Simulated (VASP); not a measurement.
# CaB6 (Pm-3m) in VASP: notebook

CaB6 is run at these levels: PBEsol; tasks: single point, relaxation of cell and atoms.

Everything below comes from runs of VASP 6.6.1. Logs are shortened: lines on timing, memory, paths and dates and some standing lists are left out, and cuts for length are marked.

**Experimental background.**

From “Bulk Band Gaps in Divalent Hexaborides”, 2001, arxiv:cond-mat/0107429, for a bulk crystal of CaB6: band gap 1.15 eV.

The runs below are set against these values where they give the same quantity.

**1. The cell of the first run**

It takes space group Pm-3m (No. 221, cubic). The conventional cell has a = 4.145 Å, b = 4.145 Å, c = 4.145 Å, α = 90.00°, β = 90.00°, γ = 90.00°. Within 4.2 Å of Ca (site symmetry m-3m) lie 24 B at 3.05 Å and 6 Ca at 4.14 Å. Within 2.3 Å of B (site symmetry 4mm) lie 5 B at 1.72 Å.

**2. Single point, PBEsol**

File INCAR:

```
SYSTEM = CaB6
PREC     = Accurate       ! precision mode
ENCUT    = 500            ! plane-wave cutoff, eV
EDIFF    = 1E-6           ! SCF threshold, eV
ISMEAR   = 0              ! smearing method
SIGMA    = 0.1            ! smearing width, eV
LREAL    = .False.        ! projectors in reciprocal space
LASPH    = .True.         ! aspherical terms in the spheres
NELM     = 120            ! most SCF steps
ALGO     = Normal         ! electronic algorithm
ISIF     = 2              ! what is computed and relaxed
LWAVE    = .False.        ! write WAVECAR
LCHARG   = .True.         ! write CHGCAR
GGA      = PS             ! functional
LELF     = .True.         ! ELF
LVHAR    = .True.       
NBANDS   = 23             ! bands
GGA_COMPAT= .False.
```

File KPOINTS:

```
Automatic mesh
0
Gamma
  4 4 4
  0 0 0
```

File POSCAR:

```
CaB6
1.0
    4.1450000000      0.0000000000      0.0000000000
    0.0000000000      4.1450000000      0.0000000000
    0.0000000000      0.0000000000      4.1450000000
Ca B
1 6
Direct
    0.5000000000      0.5000000000      0.5000000000
    0.0000000000      0.0000000000      0.2930000000
    0.0000000000      0.0000000000      0.7070000000
    0.2930000000      0.0000000000      0.0000000000
    0.7070000000      0.0000000000      0.0000000000
    0.0000000000      0.2930000000      0.0000000000
    0.0000000000      0.7070000000      0.0000000000
```

Potentials or basis: VASP PAW PBE potentials, release 64 (Ca_sv, B).

The run is started by

```console
> cat potpaw_PBE.64/Ca_sv/POTCAR potpaw_PBE.64/B/POTCAR > POTCAR
> mpirun -np 1 vasp_std > vasp.out
```

OUTCAR:

```text
SYSTEM = CaB6
   PREC = Accurate
   ENCUT = 500
   EDIFF = 1E-6
   ISMEAR = 0
   LREAL = .False.
   LASPH = .True.
   NELM = 120
   ISIF = 2
   GGA = PS

 ion  position               nearest neighbor table
   1  0.500  0.500  0.500-
   2  0.000  0.000  0.293-   3 1.72   4 1.72   5 1.72   6 1.72   7 1.72
   3  0.000  0.000  0.707-   2 1.72   4 1.72   5 1.72   6 1.72   7 1.72
   4  0.293  0.000  0.000-   5 1.72   3 1.72   2 1.72   6 1.72   7 1.72
   5  0.707  0.000  0.000-   4 1.72   3 1.72   2 1.72   6 1.72   7 1.72
   6  0.000  0.293  0.000-   7 1.72   3 1.72   4 1.72   5 1.72   2 1.72
   7  0.000  0.707  0.000-   6 1.72   3 1.72   4 1.72   5 1.72   2 1.72

  LATTYP: Found a simple cubic cell.
 ALAT       =     4.1450000000

  Lattice vectors:

 A1 = (   4.1450000000,   0.0000000000,   0.0000000000)
 A2 = (   0.0000000000,   4.1450000000,   0.0000000000)
 A3 = (   0.0000000000,   0.0000000000,   4.1450000000)

Analysis of symmetry for initial positions (statically):
=====================================================================
 Subroutine PRICEL returns:
 Original cell was already a primitive cell.

 Routine SETGRP: Setting up the symmetry group for a
 simple cubic supercell.

 Subroutine GETGRP returns: Found 48 space group operations
 (whereof 48 operations were pure point group operations)
 out of a pool of 48 trial point group operations.

The static configuration has the point symmetry O_h .

Analysis of symmetry for dynamics (positions and initial velocities):
=====================================================================
 Subroutine PRICEL returns:
 Original cell was already a primitive cell.

 Routine SETGRP: Setting up the symmetry group for a
 simple cubic supercell.

 Subroutine GETGRP returns: Found 48 space group operations
 (whereof 48 operations were pure point group operations)
 out of a pool of 48 trial point group operations.

The dynamic configuration has the point symmetry O_h .

 Subroutine INISYM returns: Found 48 space group operations
 (whereof 48 operations are pure point group operations),
 and found     1 'primitive' translations

----------------------------------------------------------------------------------------

                                     Primitive cell

[... 85 lines left out ...]
   EDIFF  = 0.1E-05   stopping-criterion for ELM
   LREAL  =      F    real-space projection
   EDIFFG = 0.1E-04   stopping-criterion for IOM
   NSW    =      0    number of steps for IOM
   IBRION =     -1    ionic relax: 0-MD 1-quasi-New 2-CG
   NFREE  =      0    steps in history (QN), initial steepest desc. (CG)
   ISIF   =      2    stress and relaxation
   ISYM   =      2    0-nonsym 1-usesym 2-fastsym
   POTIM  = 0.5000    time-step for ionic-motion
   TEBEG  =    0.0;   TEEND  =   0.0 temperature during run
   PSTRESS=    0.0 pullay stress
   NELECT =      28.0000    total number of electrons
   NUPDOWN=      -1.0000    fix difference up-down
   EMIN   =  10.00;   EMAX   =-10.00  energy-range for DOS
   EFERMI =   0.00;   METHOD = LEGACY
   ISMEAR =     0;   SIGMA  =   0.10  broadening in eV -4-tet -1-fermi 0-gaus
   EFERMI_NEDOS =   21; number of points for ismear=-14 and -15
   IALGO  =     38    algorithm
   IMIX   =      4    mixing-type and parameters
     AMIX     =   0.40;   BMIX     =  1.00
     AMIX_MAG =   1.60;   BMIX_MAG =  1.00
  volume/ion in A,a.u.               =      10.17        68.65
  Fermi-wavevector in a.u.,A,eV,Ry     =   1.199323  2.266393 19.570302  1.438377
  Thomas-Fermi vector in A             =   2.335189
   LORBIT       =      0    0 simple, 1 ext, 2 COOP (PROOUT), +10 PAW based schemes
   GGA     = PS    functional components
   LHFCALC =     F    Hartree Fock is set to
   AEXX    =    0.0000 exact exchange contribution
   IVDW    =     0    specifies the selected vdW correction
   LEPSILON=     F    determine dielectric tensor
   LRPA    =     F    only Hartree local field effects (RPA)
 non-spin polarized calculation
 Gauss-broadening in eV      SIGMA  =   0.10
  energy-cutoff  :      500.00
  volume of cell :       71.22
 maximum number of plane-waves:      1856
   NGX = 15   NGY = 15   NGZ = 15

 number of electron      28.0000002 magnetization

 Free energy of the ion-electron system (eV)
  ---------------------------------------------------
  ext. energy  EPLUGINS =         0.00000000
  ---------------------------------------------------
  free energy    TOTEN  =       -46.96293782 eV

  energy without entropy =      -46.95921885  energy(sigma->0) =      -46.96107834

 E-fermi :   4.4705     XC(G=0): -10.6848

 val. band max:        4.4109937459   @ k =   0.5000   0.0000   0.0000
 cond. band min:       4.5300156115   @ k =   0.5000   0.0000   0.0000
 fundamental gap:      0.1190218656
 Fermi energy:         4.4705397575

 k-point     1 :       0.0000    0.0000    0.0000
  band No.  band energies     occupation
      1     -36.3990      2.00000
      2     -17.4620      2.00000
      3     -17.4620      2.00000
      4     -17.4620      2.00000
      5     -10.1506      2.00000
      6      -2.4151      2.00000
[... 249 lines left out ...]
     22      12.9593      0.00000
     23      12.9594      0.00000

------------------------ aborting loop because EDIFF is reached ----------------------------------------

  FORCE on cell =-STRESS in cart. coord.  units (eV):
  Direction    XX          YY          ZZ          XY          YZ          ZX
  --------------------------------------------------------------------------------------
  -------------------------------------------------------------------------------------
  Total        0.1277389      0.1277389      0.1277389     -0.0000000     -0.0000000      0.0000000
  in kB        2.8738230      2.8738230      2.8738230     -0.0000000     -0.0000000      0.0000000
  external PRESSURE =       2.8738230 kB  Pullay stress =       0.0000000 kB

 VOLUME and BASIS-vectors are now :
 -----------------------------------------------------------------------------
  energy-cutoff  :      500.00
  volume of cell :       71.22
      direct lattice vectors                 reciprocal lattice vectors
     4.145000000  0.000000000  0.000000000     0.241254524  0.000000000  0.000000000
     0.000000000  4.145000000  0.000000000     0.000000000  0.241254524  0.000000000
     0.000000000  0.000000000  4.145000000     0.000000000  0.000000000  0.241254524

 POSITION                                       TOTAL-FORCE (eV/Angst)
 -----------------------------------------------------------------------------------
      2.07250      2.07250      2.07250         0.000000      0.000000     -0.000000
      0.00000      0.00000      1.21448        -0.000000     -0.000000      1.384623
      0.00000      0.00000      2.93052         0.000000      0.000000     -1.384623
      1.21448      0.00000      0.00000         1.384623     -0.000000     -0.000000
      2.93052      0.00000      0.00000        -1.384623      0.000000     -0.000000
      0.00000      1.21448      0.00000         0.000000      1.384623     -0.000000
      0.00000      2.93052      0.00000        -0.000000     -1.384623     -0.000000
 -----------------------------------------------------------------------------------
    total drift:                                0.000000      0.000000      0.000000

  FREE ENERGIE OF THE ION-ELECTRON SYSTEM (eV)
  ---------------------------------------------------
  free  energy   TOTEN  =       -46.9629378250 eV

  energy  without entropy=      -46.9592188465  energy(sigma->0) =      -46.96107834
```

OSZICAR:

```text
N       E                     dE             d eps       ncg     rms          rms(c)
DAV:   1     0.143183157549E+03    0.14318E+03   -0.12725E+04   460   0.110E+03
DAV:   2    -0.437929477604E+02   -0.18698E+03   -0.17874E+03   586   0.284E+02
DAV:   3    -0.523111098196E+02   -0.85182E+01   -0.84754E+01   753   0.539E+01
DAV:   4    -0.524770735365E+02   -0.16596E+00   -0.16564E+00   667   0.598E+00
DAV:   5    -0.524806457844E+02   -0.35722E-02   -0.35721E-02   683   0.719E-01    0.104E+01
DAV:   6    -0.477444694247E+02    0.47362E+01   -0.60927E+00   582   0.128E+01    0.523E+00
DAV:   7    -0.469818150906E+02    0.76265E+00   -0.43864E+00   584   0.912E+00    0.154E+00
DAV:   8    -0.470259889289E+02   -0.44174E-01   -0.10815E+00   533   0.528E+00    0.103E+00
DAV:   9    -0.469663122293E+02    0.59677E-01   -0.10810E-01   531   0.176E+00    0.263E-01
DAV:  10    -0.469630811858E+02    0.32310E-02   -0.38103E-02   575   0.902E-01    0.142E-01
DAV:  11    -0.469629284876E+02    0.15270E-03   -0.54740E-03   524   0.392E-01    0.416E-02
DAV:  12    -0.469630410827E+02   -0.11260E-03   -0.31486E-04   559   0.962E-02    0.361E-02
DAV:  13    -0.469629382607E+02    0.10282E-03   -0.24458E-04   546   0.833E-02    0.586E-03
DAV:  14    -0.469629378577E+02    0.40292E-06   -0.23245E-05   609   0.242E-02    0.272E-03
DAV:  15    -0.469629378250E+02    0.32782E-07   -0.74397E-07   402   0.461E-03
   1 F= -.46962938E+02 E0= -.46961078E+02  d E =-.371898E-02
```

stdout:

```text
POSCAR found type information on POSCAR CaB
 POSCAR found :  2 types and       7 ions
 scaLAPACK will be used
 -----------------------------------------------------------------------------
|                                                                             |
|                                                                             |
|     You enforced a specific xc type in the INCAR file but a different       |
|     I HOPE YOU KNOW WHAT YOU ARE DOING!                                     |
|                                                                             |
 -----------------------------------------------------------------------------

 LDA part: xc-table for (Slater+PW92), standard interpolation
 POSCAR, INCAR and KPOINTS ok, starting setup
 FFT: planning ... GRIDC
 FFT: planning ... GRID_SOFT
 FFT: planning ... GRID
 WAVECAR not read
 entering main loop
```

Run time: 20 s. Hardware: 1 thread of Intel Xeon 8481C, shared host; peak memory 0.17 GiB.

Results:

```yaml
Free_energy: -46.9629 eV
Pressure: 0.3 GPa
Largest_force: 1.385 eV/Å
Band_gap_on_the_k_mesh: 0.12 eV
```

Forces on the atoms (eV/Å):
```
Ca   0.000  0.000  0.000
B    0.000  0.000  1.385
B    0.000  0.000 -1.385
B    1.385  0.000  0.000
B   -1.385  0.000  0.000
B    0.000  1.385  0.000
B    0.000 -1.385  0.000
```

Caveat: the PAW data sets were made with another functional, which shifts forces and pressure a little.

(Continued in part 2 of 2.)
